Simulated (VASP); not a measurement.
# RaSi2 (Fm-3m) in VASP: settings compared, part 3 of 3

VASP 6.6.1. The steps go on from the part before.

## (6) Single point, PBEsol

This run uses another cell than the first one, of 33.11 Å³/atom.

INCAR reads:

```
SYSTEM = RaSi2
ALGO = Normal ; EDIFF = 1E-6
ENCUT = 500 ; GGA = PS
GGA_COMPAT = .FALSE. ; ISIF = 2
ISMEAR = -5 ; LASPH = .TRUE.
LCHARG = .TRUE. ; LELF = .TRUE.
LREAL = .FALSE. ; LVHAR = .TRUE.
LWAVE = .FALSE. ; NBANDS = 16
NELM = 120 ; PREC = Accurate
SIGMA = 0.1
```

KPOINTS reads:

```
k-points
0
G
  8 8 8
  0 0 0
```

POSCAR reads:

```
RaSi2
1.0
    0.0000000000      3.6757518826      3.6757518826
    3.6757518826      0.0000000000      3.6757518826
    3.6757518826      3.6757518826      0.0000000000
Ra Si
1 2
Direct
    0.0000000000      0.0000000000      0.0000000000
    0.2500000000      0.2500000000      0.2500000000
    0.7500000000      0.7500000000      0.7500000000
```

Potentials or basis: VASP PAW PBE potentials, release 64 (Ra_sv, Si).

Command:

```console
$ cat potpaw_PBE.64/Ra_sv/POTCAR potpaw_PBE.64/Si/POTCAR > POTCAR
$ mpirun -np 1 vasp_std > vasp.out
```

OUTCAR:

```text
SYSTEM = RaSi2
   EDIFF = 1E-6
   ENCUT = 500
   GGA = PS
   ISIF = 2
   ISMEAR = -5
   LASPH = .TRUE.
   LREAL = .FALSE.
   NELM = 120
   PREC = Accurate

 ion  position               nearest neighbor table
   1  0.000  0.000  0.000-   3 3.18   3 3.18   3 3.18   2 3.18   3 3.18   2 3.18   2 3.18   2 3.18

   2  0.250  0.250  0.250-   1 3.18   1 3.18   1 3.18   1 3.18
   3  0.750  0.750  0.750-   1 3.18   1 3.18   1 3.18   1 3.18

  LATTYP: Found a face centered cubic cell.
 ALAT       =     7.3515037652

  Lattice vectors:

 A1 = (   0.0000000000,   3.6757518826,   3.6757518826)
 A2 = (   3.6757518826,   0.0000000000,   3.6757518826)
 A3 = (   3.6757518826,   3.6757518826,   0.0000000000)

Analysis of symmetry for initial positions (statically):
=====================================================================
 Subroutine PRICEL returns:
 Original cell was already a primitive cell.

 Routine SETGRP: Setting up the symmetry group for a
 face centered cubic supercell.

 Subroutine GETGRP returns: Found 48 space group operations
 (whereof 48 operations were pure point group operations)
 out of a pool of 48 trial point group operations.

The static configuration has the point symmetry O_h .

Analysis of symmetry for dynamics (positions and initial velocities):
=====================================================================
 Subroutine PRICEL returns:
 Original cell was already a primitive cell.

 Routine SETGRP: Setting up the symmetry group for a
 face centered cubic supercell.

 Subroutine GETGRP returns: Found 48 space group operations
 (whereof 48 operations were pure point group operations)
 out of a pool of 48 trial point group operations.

The dynamic configuration has the point symmetry O_h .

 Subroutine INISYM returns: Found 48 space group operations
 (whereof 48 operations are pure point group operations),
 and found     1 'primitive' translations
[... 118 lines left out ...]
     AMIX     =   0.40;   BMIX     =  1.00
     AMIX_MAG =   1.60;   BMIX_MAG =  1.00
  volume/ion in A,a.u.               =      33.11       223.43
  Fermi-wavevector in a.u.,A,eV,Ry     =   0.926423  1.750686 11.677339  0.858260
  Thomas-Fermi vector in A             =   2.052384
   LORBIT       =      0    0 simple, 1 ext, 2 COOP (PROOUT), +10 PAW based schemes
   GGA     = PS    functional components
   LHFCALC =     F    Hartree Fock is set to
   AEXX    =    0.0000 exact exchange contribution
   IVDW    =     0    specifies the selected vdW correction
   LEPSILON=     F    determine dielectric tensor
   LRPA    =     F    only Hartree local field effects (RPA)
 non-spin polarized calculation
 Fermi weights with tetrahedron method with Bloechl corrections
  energy-cutoff  :      500.00
  volume of cell :       99.33
 maximum number of plane-waves:      2565
 NGX is ok and might be reduce to    40
   NGX = 19   NGY = 19   NGZ = 19

 number of electron      18.0000000 magnetization

 Free energy of the ion-electron system (eV)
  ---------------------------------------------------
  ext. energy  EPLUGINS =         0.00000000
  ---------------------------------------------------
  free energy    TOTEN  =       -10.31153322 eV

  energy without entropy =      -10.31153322  energy(sigma->0) =      -10.31153322

 E-fermi :   3.3197     XC(G=0):  -8.8496

 val. band max:        3.3237533943   @ k =   0.5000   0.0000   0.0000
 cond. band min:       3.2109640535   @ k =  -0.2500   0.2500   0.0000
 fundamental gap:     -0.1127893409
 Fermi energy:         3.3197120511

 k-point     1 :       0.0000    0.0000    0.0000
  band No.  band energies     occupation
      1     -25.5444      2.00000
      2      -7.5293      2.00000
      3      -7.5293      2.00000
      4      -7.5293      2.00000
      5      -4.6743      2.00000
      6      -1.8523      2.00000
[... 433 lines left out ...]
      3      -7.8138      2.00000
      4      -7.6403      2.00000
      5      -3.1363      2.00000
      6      -2.3496      2.00000
[... 8 lines left out ...]
     15       9.2232      0.00000
     16       9.4754      0.00000

 [... further k-points ...]

------------------------ aborting loop because EDIFF is reached ----------------------------------------

  FORCE on cell =-STRESS in cart. coord.  units (eV):
  Direction    XX          YY          ZZ          XY          YZ          ZX
  --------------------------------------------------------------------------------------
  -------------------------------------------------------------------------------------
  Total        0.0880371      0.0880371      0.0880371     -0.0000000      0.0000000     -0.0000000
  in kB        1.4200628      1.4200628      1.4200628     -0.0000000      0.0000000     -0.0000000
  external PRESSURE =       1.4200628 kB  Pullay stress =       0.0000000 kB

 VOLUME and BASIS-vectors are now :
 -----------------------------------------------------------------------------
  energy-cutoff  :      500.00
  volume of cell :       99.33
      direct lattice vectors                 reciprocal lattice vectors
     0.000000000  3.675751883  3.675751883    -0.136026592  0.136026592  0.136026592
     3.675751883  0.000000000  3.675751883     0.136026592 -0.136026592  0.136026592
     3.675751883  3.675751883  0.000000000     0.136026592  0.136026592 -0.136026592

 POSITION                                       TOTAL-FORCE (eV/Angst)
 -----------------------------------------------------------------------------------
      0.00000      0.00000      0.00000         0.000000     -0.000000     -0.000000
      1.83788      1.83788      1.83788        -0.000000     -0.000000     -0.000000
      5.51363      5.51363      5.51363         0.000000      0.000000      0.000000
 -----------------------------------------------------------------------------------
    total drift:                               -0.000000      0.000000      0.000000

  FREE ENERGIE OF THE ION-ELECTRON SYSTEM (eV)
  ---------------------------------------------------
  free  energy   TOTEN  =       -10.3115332199 eV

  energy  without entropy=      -10.3115332199  energy(sigma->0) =      -10.31153322
```

stdout:

```text
POSCAR found type information on POSCAR RaSi
 POSCAR found :  2 types and       3 ions
 scaLAPACK will be used
 -----------------------------------------------------------------------------
[... 23 lines left out ...]
|     Tetrahedron method does not include variations of the Fermi             |
|     occupations, so forces and stress will be inaccurate. We suggest        |
|     using a different smearing scheme ISMEAR = 1 or 2 for metals in         |
|     relaxations.                                                            |
|                                                                             |
 -----------------------------------------------------------------------------
```

Run time: 62 s. Hardware: 1 thread of Intel Xeon 8259CL, shared host; peak memory 0.27 GiB.

Results:

| Property | Result |
| --- | --- |
| Free energy | -10.3115 eV |
| Pressure | 0.1 GPa |
| Band gap on the k mesh | zero (bands 9 and 10 overlap by 0.40 eV) |

Caveat: the PAW data sets were made with another functional, which shifts forces and pressure a little; spin-orbit coupling is left out, which moves the levels of the heavy elements; tetrahedron occupations give inexact forces and stress in metals.

## (7) Overview

| level | cell | smearing | gap on the mesh (eV) | pressure (GPa) |
| --- | --- | --- | --- | --- |
| PBEsol | a = 5.189 Å, angles 60.0°, 3 atoms | gaussian 0.05 eV | none | 0.2 |
| PBEsol | a = 5.198 Å, angles 60.0°, 3 atoms | gaussian 0.05 eV | none | 0.0 |
| RPBE | a = 5.198 Å, angles 60.0°, 3 atoms | gaussian 0.05 eV | none | 2.8 |
| PBEsol | a = 5.198 Å, angles 60.0°, 3 atoms | tetrahedron | none | 0.1 |

Alike in all rows: task single point; potentials or basis VASP PAW PBE potentials, release 64 (Ra_sv, Si); no spin polarisation; k mesh 8 × 8 × 8; cutoff (eV) 500.

Caveats: the PAW data sets were made with another functional, which shifts forces and pressure a little; spin-orbit coupling is left out, which moves the levels of the heavy elements; tetrahedron occupations give inexact forces and stress in metals (at least some runs).

Total energies depend on the potentials used, so only differences within one code and one set of settings carry meaning.

The gap in the log of VASP goes by the Fermi energy; the results here count the filled bands.